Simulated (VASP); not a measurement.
Here is a VASP 6.6.1 calculation.

Contents of INCAR:

```
SYSTEM = CaO
PREC = Accurate ; ENCUT = 520
EDIFF = 1E-6 ; ISMEAR = 0
SIGMA = 0.1 ; LREAL = .False.
LASPH = .True. ; NELM = 100
ALGO = Normal ; ISIF = 2
LWAVE = .False. ; LCHARG = .False.
GGA = PE ; NBANDS = 24
```

KPOINTS

```
regular mesh
0
Gamma
  6 6 6
  0 0 0
```

File POSCAR:

```
CaO
1.0
    0.0000000000      2.4153706272      2.4153706272
    2.4153706272      2.4153706272      0.0000000000
   -2.4153706272      4.8307412544     -2.4153706272
Ca O
2 2
Direct
    0.0000000000      0.0000000000      0.0000000000
    0.5000000000      0.5000000000      0.5000000000
    0.7500000000      0.7500000000      0.7500000000
    0.2500000000      0.2500000000      0.2500000000
```

Potentials or basis: VASP PAW PBE potentials, release 64 (Ca_sv, O).

Command:

```console
$ cat potpaw_PBE.64/Ca_sv/POTCAR potpaw_PBE.64/O/POTCAR > POTCAR
$ mpirun -np 1 vasp_std > vasp.out
```

(1) Predict the band gap on the k mesh.

(2) Estimate the pressure.

Answers

(1) 3.64 eV.

(2) 0.6 GPa.

Time and hardware: the PBE single point behind this (4 atoms in its input) took 21 s of wall time on one MPI rank of Intel Xeon 6975P-C (Granite Rapids). The host was shared, so the time is rough.
